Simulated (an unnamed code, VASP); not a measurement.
One calculation of B2N, two programs

```xyz
6
Lattice="2.5847 0.0000 0.0000 -1.2924 2.2385 0.0000 0.0000 0.0000 6.8671" Properties=species:S:1:pos:R:3 pbc="T T T"
B     0.0000    0.0000    5.9952
B     0.0000    0.0000    0.8719
B     0.0000    1.4923    3.9335
B     1.2924    0.7462    2.9336
N     0.0000    1.4923    5.3980
N     1.2924    0.7462    1.4691
```

Alike in both runs: task single point; functional PBE; k mesh 6 × 6 × 4; occupations gaussian, width 0.1 eV; collinear spin.

|  | VASP | unnamed code |
| --- | --- | --- |
| version | VASP 6.6.1 | unnamed code |
| potentials or method | VASP PAW PBE potentials, release 64 (B, N) | scalar-relativistic, plane waves, PAW |
| plane-wave cutoff (eV) | 600 | 420 |
| valence electrons in the cell | 22 | 22 |

```tsv
	VASP	unnamed code	unnamed code less VASP
gap on the k mesh at the Fermi level (eV)	none	none	-
pressure (GPa)	-0.4	-0.3	+0.09
traceless stress, the component that is largest in VASP (GPa)	-0.84	-0.97	-0.128
rms of the force components (eV/Å)	0.167	0.159	-0.0074
net moment per atom (μB)	0.06	0.06	0.000
size of the moment on the site where the two differ most (μB)	0.09	0.04	-0.048
```

Site moments also hang on the region over which each program counts them. Atom by atom the forces differ by 0.011 eV/Å (rms over components). A gap of «none» marks a metal or a gap that the smearing closes.

The k mesh is coarse, so the values compare programs but aren't converged.

Run times:

|  | VASP | unnamed code |
| --- | --- | --- |
| wall time | not given | 1.4 s |
| run on | 1 core | 1 thread |
| processor | Intel Xeon 8481C | AMD EPYC 9R45 (Zen 5) |
| launch command | `mpirun -np 1 vasp_std > vasp.out` | `dft run input.yaml --threads 1 --pin off --max-ram 2560MiB --backend cpu --events-out ev --progress --plain --runs-dir out` |

Each run was timed once on a shared host, so it is rough. A run may also have computed things that aren't shown. The unnamed code was a development build. These times show the scale of the cost.
